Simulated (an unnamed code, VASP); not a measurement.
## HfN: VASP beside the unnamed code

INCAR

```
SYSTEM = HfN
PREC = Accurate ; ENCUT = 520
EDIFF = 1E-6 ; ISMEAR = 0
SIGMA = 0.15 ; LREAL = .FALSE.
LASPH = .TRUE. ; NELM = 100
ALGO = Normal ; ISIF = 2
LWAVE = .FALSE. ; LCHARG = .FALSE.
GGA = PS ; NBANDS = 14
```

Contents of KPOINTS:

```
Automatic mesh
0
G
  22 22 22
  0 0 0
```

File POSCAR:

```
HfN
1.0
    0.0000000000      2.3605281007      2.4335341244
    2.3605281007      0.0000000000      2.4335341244
    2.3605281007      2.3605281007      0.0000000000
Hf N
1 1
Direct
    0.0000000000      0.0000000000      0.0000000000
    0.7500000000      0.7500000000      0.7500000000
```

Input for the unnamed code:

```yaml
crystal:
  lattice:
    - [0.0, 2.3605281007, 2.4335341244]
    - [2.3605281007, 0.0, 2.4335341244]
    - [2.3605281007, 2.3605281007, 0.0]
  atoms:
    - { symbol: Hf, position: [0.0, 0.0, 0.0] }
    - { symbol: "N", position: [0.75, 0.75, 0.75] }
basis:
  ecutwfc: 420
kpoints:
  mp_grid: { grid: [22, 22, 22] }
hamiltonian:
  xc: pbesol
scf:
  occupations: { method: gaussian, width: 0.15 }
output:
  forces: true
  stress: true
  eigenvalues: true
```

Change from the starting cell: strain -0.030 along x and y, +0.000 along z, atoms carried along.

Alike in both runs: task single point; functional PBEsol; k mesh 22 × 22 × 22; occupations gaussian, width 0.15 eV; no spin polarisation.

```csv
,VASP,unnamed code
version,VASP 6.6.1,unnamed code
potentials or method,"VASP PAW PBE potentials, release 64 (Hf_pv, N)","scalar-relativistic, plane waves, PAW"
plane-wave cutoff (eV),520,420
valence electrons in the cell,15,31
```

The unnamed code gave:

* gap on the k mesh at the Fermi level (eV): none
* pressure (GPa): 13.9
* traceless stress, the component that is largest in VASP (GPa): -3.16

Task: Estimate VASP's values.

Result: gap on the k mesh at the Fermi level (eV): none; pressure (GPa): 13.3; traceless stress, the component that is largest in VASP (GPa): -3.15.

VASP's potentials were made for PBE, not for PBEsol. A gap of «none» marks a metal or a gap that the smearing closes. VASP's potentials hold 15 valence electrons a cell and the unnamed code's 31, so a difference there can come from the potentials and not from the codes.

Spin-orbit coupling is off throughout.

Run times:

|  | VASP | unnamed code |
| --- | --- | --- |
| wall time | not given | 26 s |
| run on | 1 core | 2 threads |
| processor | Intel Xeon 6975P-C (Granite Rapids) | Intel Xeon Platinum 8259CL (Skylake/Cascade Lake) |
| launch command | `mpirun -np 1 vasp_std > vasp.out` | `dft run input.yaml --threads 2 --pin off --max-ram 5120MiB --backend cpu --events-out ev --progress --plain --runs-dir out` |

Each run was timed once on a shared host, so it is rough. A run may also have computed things that aren't shown. The unnamed code was a development build.
